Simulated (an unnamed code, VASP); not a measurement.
# HfO2 in VASP and in the unnamed code

```
Hf O
1.0
     0.00000    2.54885    2.54885
     2.54885   -0.00003    2.54888
     2.54885    2.54888   -0.00003
Hf O
1 2
Direct
  0.99999 0.99999 0.99999
  0.25000 0.25001 0.25001
  0.75001 0.75000 0.75000
```

Change from the starting cell: atom 3 moved 0.75 Å; relaxed back.

Alike in both runs: functional PBE; k mesh 8 × 8 × 8; occupations gaussian, width 0.05 eV; no spin polarisation.

The unnamed code relaxed the structure, and its values are those at the end. VASP's run is a single point on that final structure, the one shown.

|  | VASP | unnamed code |
| --- | --- | --- |
| version | VASP 6.6.1 | unnamed code |
| potentials or method | VASP PAW PBE potentials, release 64 (Hf_pv, O) | scalar-relativistic, plane waves, PAW |
| plane-wave cutoff (eV) | 520 | 420 |
| valence electrons in the cell | 22 | 38 |

The unnamed code gave:

| Property | Result |
| --- | --- |
| gap on the k mesh at the Fermi level (eV) | 3.75 |
| least direct gap on the mesh (eV) | 3.75 |
| pressure (GPa) | 0.0 |

Question: Which values does VASP return?

Answer: gap on the k mesh at the Fermi level (eV): 3.76; least direct gap on the mesh (eV): 3.76; pressure (GPa): -3.6.

With one functional, cell and mesh, what is left measures potentials, basis and numerics. VASP's potentials hold 22 valence electrons a cell and the unnamed code's 38, so a difference there can come from the potentials and not from the codes.

Spin-orbit coupling is off throughout.

Cost of the runs:

|  | VASP | unnamed code |
| --- | --- | --- |
| wall time | not given | 190 s |
| run on | 1 core | 1 thread |
| processor | AMD EPYC 9R14 (Zen 4) | Arm Neoverse V2 |
| launch command | `mpirun -np 1 vasp_std > vasp.out` | `dft run input.yaml --threads 1 --pin off --max-ram 2560MiB --backend cpu --events-out ev --progress --plain --runs-dir out` |

Each time is that of a single run on a host shared with other jobs, which can slow it. The unnamed code's time covers its whole relaxation, of 9 steps. The unnamed code was a development build. These times show the scale of the cost.
